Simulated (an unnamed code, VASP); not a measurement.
# TlCuF3: VASP beside the unnamed code

```
CELL_PARAMETERS angstrom
4.09052 0.00000 0.00000
0.00000 4.09052 0.00000
0.00000 0.00000 4.07633
ATOMIC_POSITIONS crystal
Cu 0.00000 0.00000 0.00000
F 0.00000 0.00000 0.50000
F 0.50000 0.00000 0.00000
F 0.00000 0.50000 0.00000
Tl 0.50000 0.50000 0.50000
```

Alike in both runs: task single point; functional LDA; k mesh 5 × 5 × 5; occupations gaussian, width 0.05 eV; collinear spin; Hubbard terms Cu d U = 6.0 eV.

|  | VASP | unnamed code |
| --- | --- | --- |
| version | VASP 6.6.1 | unnamed code |
| potentials or method | VASP PAW LDA potentials, release 64 (Cu, F, Tl_d) | scalar-relativistic, plane waves, PAW |
| plane-wave cutoff (eV) | 520 | 420 |
| valence electrons in the cell | 45 | 53 |

|  | VASP | unnamed code | unnamed code less VASP |
| --- | --- | --- | --- |
| gap on the k mesh at the Fermi level (eV) | none | none | - |
| pressure (GPa) | -7.0 | -5.3 | +1.71 |
| traceless stress, the component that is largest in VASP (GPa) | 0.16 | -0.28 | -0.445 |
| net moment per atom (μB) | 0.20 | 0.01 | -0.185 |
| size of the moment on the site where the two differ most (μB) | 0.69 | 0.05 | -0.640 |

The net moments are unlike, so the other rows may belong to different states. LDA's correlation is that of Perdew and Zunger in VASP and of Perdew and Wang (1992) in the unnamed code. Site moments also hang on the region over which each program counts them. The programs project onto different local orbitals, so the same U acts differently, and such runs can settle in different states. A gap of «none» marks a metal or a gap that the smearing closes. VASP's potentials hold 45 valence electrons a cell and the unnamed code's 53, so a difference there can come from the potentials and not from the codes. The unnamed code's warnings: filled band counts differ across k points, seeded moment not kept.

Spin-orbit coupling is off throughout.

Cost of the runs:

|  | VASP | unnamed code |
| --- | --- | --- |
| wall time | not given | 4.5 s |
| run on | 1 core | 4 threads |
| processor | Intel Xeon 8259CL | Arm Neoverse V1 |
| launch command | `mpirun -np 1 vasp_std > vasp.out` | `dft run input.yaml --threads 4 --pin off --max-ram 6144MiB --backend cpu --events-out ev --progress --plain --runs-dir out` |

Each run was timed once on a shared host, so it is rough. A run may also have computed things that aren't shown. The unnamed code was a development build.
